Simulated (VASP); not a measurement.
# MgTiN (P-6m2) in VASP: single point with PBE

Aim: the single point of MgTiN with PBE.

All numbers are computed with VASP 6.6.1; they aren't measurements. Logs are shortened: lines on timing, memory, paths and dates and some standing lists are left out, and cuts for length are marked.

**1. The cell of the first run**

The structure is hexagonal, space group P-6m2 (No. 187). Conventional cell: a = 3.325 Å, b = 3.325 Å, c = 5.265 Å, α = 90.00°, β = 90.00°, γ = 120.00°. Within 4.3 Å of Mg (site symmetry -6m2) lie 6 Ti at 3.26 Å and 6 N at 3.26 Å and 6 Mg at 3.33 Å. Within 2.5 Å of Ti (site symmetry -6m2) lie 3 N at 1.92 Å. Within 2.5 Å of N (site symmetry -6m2) lie 3 Ti at 1.92 Å.

The cell was generated, and may not be a known phase.

**2. Single point, PBE**

INCAR reads:

```
PREC = Accurate ; ENCUT = 840
EDIFF = 1E-6 ; ISMEAR = 0
SIGMA = 0.1 ; LREAL = F
LASPH = T ; NELM = 120
ALGO = Normal ; ISIF = 2
LWAVE = F ; LCHARG = T
GGA = PE ; LELF = T
LVHAR = T ; NBANDS = 20
GGA_COMPAT = F
```

KPOINTS reads:

```
Automatic mesh
0
Gamma
  18 18 10
```

POSCAR reads:

```
MgTiN
1.0
    3.3253704418      0.0000000000      0.0000000000
   -1.6626852209      2.8798552796      0.0000000000
    0.0000000000      0.0000000000      5.2648859287
Mg Ti N
1 1 1
Direct
    0.0000000000      0.0000000000      0.0000000000
    0.6666666667      0.3333333333      0.5000000000
    0.3333333333      0.6666666667      0.5000000000
```

Potentials or basis: VASP PAW PBE potentials, release 64 (Mg_sv, Ti_sv, N).

Launch:

```sh
$ cat potpaw_PBE.64/Mg_sv/POTCAR potpaw_PBE.64/Ti_sv/POTCAR potpaw_PBE.64/N/POTCAR > POTCAR
$ mpirun -np 1 vasp_std > vasp.out
```

OUTCAR:

```text
PREC = Accurate
   ENCUT = 840
   EDIFF = 1E-6
   ISMEAR = 0
   LREAL = F
   LASPH = T
   NELM = 120
   ISIF = 2
   GGA = PE

 ion  position               nearest neighbor table
   1  0.000  0.000  0.000-
   2  0.667  0.333  0.500-   3 1.92   3 1.92   3 1.92
   3  0.333  0.667  0.500-   2 1.92   2 1.92   2 1.92

  LATTYP: Found a hexagonal cell.
 ALAT       =     3.3253704418
 C/A-ratio  =     1.5832479481

  Lattice vectors:

 A1 = (   3.3253704418,   0.0000000000,   0.0000000000)
 A2 = (  -1.6626852209,   2.8798552796,   0.0000000000)
 A3 = (   0.0000000000,   0.0000000000,   5.2648859287)

Analysis of symmetry for initial positions (statically):
=====================================================================
 Subroutine PRICEL returns:
 Original cell was already a primitive cell.

 Routine SETGRP: Setting up the symmetry group for a
 hexagonal supercell.

 Subroutine GETGRP returns: Found 12 space group operations
 (whereof 12 operations were pure point group operations)
 out of a pool of 24 trial point group operations.

The static configuration has the point symmetry D_3h.

Analysis of symmetry for dynamics (positions and initial velocities):
=====================================================================
 Subroutine PRICEL returns:
 Original cell was already a primitive cell.

 Routine SETGRP: Setting up the symmetry group for a
 hexagonal supercell.

 Subroutine GETGRP returns: Found 12 space group operations
 (whereof 12 operations were pure point group operations)
 out of a pool of 24 trial point group operations.

The dynamic configuration has the point symmetry D_3h.

 Subroutine INISYM returns: Found 12 space group operations
 (whereof 12 operations are pure point group operations),
 and found     1 'primitive' translations

----------------------------------------------------------------------------------------

                                     Primitive cell

  volume of cell :      50.4196

  direct lattice vectors                    reciprocal lattice vectors
     3.325370442  0.000000000  0.000000000     0.300718376  0.173619836  0.000000000
    -1.662685221  2.879855280  0.000000000     0.000000000  0.347239671  0.000000000
     0.000000000  0.000000000  5.264885929     0.000000000  0.000000000  0.189937638

  length of vectors
     3.325370442  3.325370442  5.264885929     0.347239671  0.347239671  0.189937638

  position of ions in fractional coordinates (direct lattice)
     0.000000000  0.000000000  0.000000000
     0.666666667  0.333333333  0.500000000
     0.333333333  0.666666667  0.500000000

  ion indices of the primitive-cell ions
   primitive index   ion index
                 1           1
                 2           2
                 3           3

----------------------------------------------------------------------------------------

 KPOINTS: Automatic mesh

Automatic generation of k-mesh.
 Grid dimensions read from file:
 generate k-points for:   18   18   10

 Generating k-lattice:

  Cartesian coordinates                     Fractional coordinates (reciprocal lattice)
     0.016706576  0.009645546  0.000000000     0.055555556  0.000000000  0.000000000
     0.000000000  0.019291093  0.000000000     0.000000000  0.055555556  0.000000000
     0.000000000  0.000000000  0.018993764     0.000000000  0.000000000  0.100000000

  Length of vectors
     0.019291093  0.019291093  0.018993764

  Shift w.r.t. Gamma in fractional coordinates (k-lattice)
     0.000000000  0.000000000  0.000000000

 Subroutine IBZKPT returns following result:
 ===========================================

 Found    222 irreducible k-points:

 Following reciprocal coordinates:
            Coordinates               Weight
  0.000000  0.000000  0.000000      1.000000
  0.055556  0.000000  0.000000      6.000000
  0.111111  0.000000  0.000000      6.000000
  0.166667  0.000000  0.000000      6.000000
  0.222222  0.000000  0.000000      6.000000
  0.277778  0.000000  0.000000      6.000000
[... 16 lines left out ...]
  0.333333  0.111111  0.000000     12.000000
  0.388889  0.111111  0.000000     12.000000
 [... further k-points ...]
   k-points           NKPTS =    222   k-points in BZ     NKDIM =    222   number of bands    NBANDS=     20
   number of dos      NEDOS =    301   number of ions     NIONS =      3
   total plane-waves  NPLWV =  51200
   dimension x,y,z NGX =    32 NGY =   32 NGZ =   50
   dimension x,y,z NGXF=    64 NGYF=   64 NGZF=  100
   ions per type =               1   1   1
   NGX,Y,Z   is equivalent  to a cutoff of  16.00, 16.00, 15.79 a.u.
   NGXF,Y,Z  is equivalent  to a cutoff of  32.00, 32.00, 31.58 a.u.
 SYSTEM =  unknown system
   PREC   = accura    normal or accurate (medium, high low for compatibility)
   ISTART =      0    job   : 0-new  1-cont  2-samecut
   ICHARG =      2    charge: 1-file 2-atom 10-const
   ISPIN  =      1    spin polarized calculation?
   LNONCOLLINEAR =      F non collinear calculations
   LSORBIT =      F    spin-orbit coupling
   LASPH  =      T    aspherical Exc in radial PAW
   ENCUT  =  840.0 eV  61.74 Ry    7.86 a.u.   7.86  7.86 12.44*2*pi/ulx,y,z
   NELM   =    120;   NELMIN=  2; NELMDL= -5     # of ELM steps
   EDIFF  = 0.1E-05   stopping-criterion for ELM
   LREAL  =      F    real-space projection
   EDIFFG = 0.1E-04   stopping-criterion for IOM
   NSW    =      0    number of steps for IOM
   IBRION =     -1    ionic relax: 0-MD 1-quasi-New 2-CG
   NFREE  =      0    steps in history (QN), initial steepest desc. (CG)
   ISIF   =      2    stress and relaxation
   ISYM   =      2    0-nonsym 1-usesym 2-fastsym
   POTIM  = 0.5000    time-step for ionic-motion
   TEBEG  =    0.0;   TEEND  =   0.0 temperature during run
   PSTRESS=    0.0 pullay stress
   NELECT =      27.0000    total number of electrons
   NUPDOWN=      -1.0000    fix difference up-down
   EMIN   =  10.00;   EMAX   =-10.00  energy-range for DOS
   EFERMI =   0.00;   METHOD = LEGACY
   ISMEAR =     0;   SIGMA  =   0.10  broadening in eV -4-tet -1-fermi 0-gaus
   EFERMI_NEDOS =   21; number of points for ismear=-14 and -15
   IALGO  =     38    algorithm
   IMIX   =      4    mixing-type and parameters
     AMIX     =   0.40;   BMIX     =  1.00
     AMIX_MAG =   1.60;   BMIX_MAG =  1.00
  volume/ion in A,a.u.               =      16.81       113.42
  Fermi-wavevector in a.u.,A,eV,Ry     =   1.329422  2.512243 24.046432  1.767363
  Thomas-Fermi vector in A             =   2.458586
   LORBIT       =      0    0 simple, 1 ext, 2 COOP (PROOUT), +10 PAW based schemes
   GGA     = PE    functional components
   LHFCALC =     F    Hartree Fock is set to
   AEXX    =    0.0000 exact exchange contribution
   IVDW    =     0    specifies the selected vdW correction
   LEPSILON=     F    determine dielectric tensor
   LRPA    =     F    only Hartree local field effects (RPA)
 non-spin polarized calculation
 Gauss-broadening in eV      SIGMA  =   0.10
  energy-cutoff  :      840.00
  volume of cell :       50.42
 maximum number of plane-waves:      2824
 NGX is ok and might be reduce to    32

 number of electron      27.0000007 magnetization

 Free energy of the ion-electron system (eV)
  ---------------------------------------------------
  ext. energy  EPLUGINS =         0.00000000
  ---------------------------------------------------
  free energy    TOTEN  =       -19.42110064 eV

  energy without entropy =      -19.40981386  energy(sigma->0) =      -19.41545725

 E-fermi :   4.9280     XC(G=0):  -9.8664

 val. band max:        4.9273264160   @ k =   0.3889   0.1667   0.0000
 cond. band min:       4.9302318652   @ k =   0.2778   0.2778   0.2000
 fundamental gap:      0.0029054492
 Fermi energy:         4.9280055355

 k-point     1 :       0.0000    0.0000    0.0000
  band No.  band energies     occupation
      1     -71.4237      2.00000
      2     -52.3386      2.00000
      3     -38.1979      2.00000
      4     -38.1694      2.00000
      5     -38.1694      2.00000
      6     -28.6259      2.00000
[... 12 lines left out ...]
     19      11.2666      0.00000
     20      11.2666      0.00000

 k-point     2 :       0.0556    0.0000    0.0000
  band No.  band energies     occupation
      1     -71.4237      2.00000
      2     -52.3380      2.00000
      3     -38.1978      2.00000
      4     -38.1698      2.00000
      5     -38.1695      2.00000
      6     -28.6252      2.00000
[... 12 lines left out ...]
     19      11.1108      0.00000
     20      11.1587      0.00000

 k-point     3 :       0.1111    0.0000    0.0000
  band No.  band energies     occupation
      1     -71.4236      2.00000
      2     -52.3361      2.00000
      3     -38.1976      2.00000
      4     -38.1711      2.00000
      5     -38.1698      2.00000
      6     -28.6231      2.00000
[... 12 lines left out ...]
     19      10.7065      0.00000
     20      10.8539      0.00000

 k-point     4 :       0.1667    0.0000    0.0000
  band No.  band energies     occupation
      1     -71.4234      2.00000
      2     -52.3333      2.00000
      3     -38.1974      2.00000
      4     -38.1730      2.00000
      5     -38.1703      2.00000
      6     -28.6294      2.00000
[... 12 lines left out ...]
     19      10.4001      0.00000
     20      10.5206      0.00000

 k-point     5 :       0.2222    0.0000    0.0000
  band No.  band energies     occupation
      1     -71.4232      2.00000
      2     -52.3297      2.00000
      3     -38.1971      2.00000
      4     -38.1754      2.00000
      5     -38.1709      2.00000
      6     -28.6709      2.00000
[... 12 lines left out ...]
     19       9.8552      0.00000
     20      10.8234      0.00000

 k-point     6 :       0.2778    0.0000    0.0000
  band No.  band energies     occupation
      1     -71.4230      2.00000
      2     -52.3260      2.00000
      3     -38.1967      2.00000
      4     -38.1779      2.00000
      5     -38.1715      2.00000
      6     -28.7146      2.00000
[... 12 lines left out ...]
     19       9.2763      0.00000
     20      10.3604      0.00000

 k-point     7 :       0.3333    0.0000    0.0000
  band No.  band energies     occupation
      1     -71.4230      2.00000
      2     -52.3225      2.00000
      3     -38.1965      2.00000
      4     -38.1804      2.00000
      5     -38.1722      2.00000
      6     -28.7553      2.00000
[... 12 lines left out ...]
     19       8.8434      0.00000
     20       9.6296      0.00000
[... 277 lines left out ...]
 k-point    20 :       0.1667    0.1111    0.0000
  band No.  band energies     occupation
      1     -71.4232      2.00000
      2     -52.3284      2.00000
      3     -38.1969      2.00000
      4     -38.1760      2.00000
      5     -38.1715      2.00000
      6     -28.6821      2.00000
[... 12 lines left out ...]
     19       9.5398      0.00000
     20      10.9962      0.00000

 k-point    21 :       0.2222    0.1111    0.0000
  band No.  band energies     occupation
      1     -71.4230      2.00000
      2     -52.3249      2.00000
      3     -38.1966      2.00000
      4     -38.1782      2.00000
      5     -38.1723      2.00000
      6     -28.7202      2.00000
[... 12 lines left out ...]
     19       9.0500      0.00000
     20      10.4044      0.00000

 k-point    22 :       0.2778    0.1111    0.0000
  band No.  band energies     occupation
      1     -71.4229      2.00000
      2     -52.3216      2.00000
      3     -38.1964      2.00000
      4     -38.1803      2.00000
      5     -38.1730      2.00000
      6     -28.7557      2.00000
[... 12 lines left out ...]
     19       8.8170      0.00000
     20       9.6739      0.00000

 k-point    23 :       0.3333    0.1111    0.0000
  band No.  band energies     occupation
      1     -71.4227      2.00000
      2     -52.3189      2.00000
      3     -38.1961      2.00000
      4     -38.1820      2.00000
      5     -38.1736      2.00000
      6     -28.7845      2.00000
[... 12 lines left out ...]
     19       9.1363      0.00000
     20       9.1859      0.00000

 k-point    24 :       0.3889    0.1111    0.0000
  band No.  band energies     occupation
      1     -71.4226      2.00000
      2     -52.3171      2.00000
      3     -38.1960      2.00000
      4     -38.1830      2.00000
      5     -38.1740      2.00000
      6     -28.8031      2.00000
[... 12 lines left out ...]
     19       8.8298      0.00000
     20       9.5563      0.00000

 [... further k-points ...]

------------------------ aborting loop because EDIFF is reached ----------------------------------------

  FORCE on cell =-STRESS in cart. coord.  units (eV):
  Direction    XX          YY          ZZ          XY          YZ          ZX
  --------------------------------------------------------------------------------------
  -------------------------------------------------------------------------------------
  Total        0.0329513      0.0329513     -0.0858330      0.0000000      0.0000000      0.0000000
  in kB        1.0470888      1.0470888     -2.7275019      0.0000000      0.0000000      0.0000000
  external PRESSURE =      -0.2111081 kB  Pullay stress =       0.0000000 kB

 VOLUME and BASIS-vectors are now :
 -----------------------------------------------------------------------------
  energy-cutoff  :      840.00
  volume of cell :       50.42
      direct lattice vectors                 reciprocal lattice vectors
     3.325370442  0.000000000  0.000000000     0.300718376  0.173619836  0.000000000
    -1.662685221  2.879855280  0.000000000     0.000000000  0.347239671  0.000000000
     0.000000000  0.000000000  5.264885929     0.000000000  0.000000000  0.189937638

 POSITION                                       TOTAL-FORCE (eV/Angst)
 -----------------------------------------------------------------------------------
      0.00000      0.00000      0.00000         0.000000     -0.000000      0.000000
      1.66269      0.95995      2.63244        -0.000000      0.000000      0.000000
     -0.00000      1.91990      2.63244         0.000000     -0.000000      0.000000
 -----------------------------------------------------------------------------------
    total drift:                                0.000000     -0.000000      0.000000

  FREE ENERGIE OF THE ION-ELECTRON SYSTEM (eV)
  ---------------------------------------------------
  free  energy   TOTEN  =       -19.4211006365 eV

  energy  without entropy=      -19.4098138604  energy(sigma->0) =      -19.41545725
```

It took 14 min on 1 thread of AMD EPYC 7R43 (Zen 3), shared host; peak memory 0.55 GiB.

What came out:

| Item | Value |
| --- | --- |
| Free energy | -19.4211 eV |
| Pressure | 0.0 GPa |
| Band gap on the k mesh | zero (an odd number of electrons rules out a gap without spin polarisation) |

Stress tensor (GPa, compression positive):
```
 0.10  0.00  0.00
 0.00  0.10  0.00
 0.00  0.00 -0.27
```
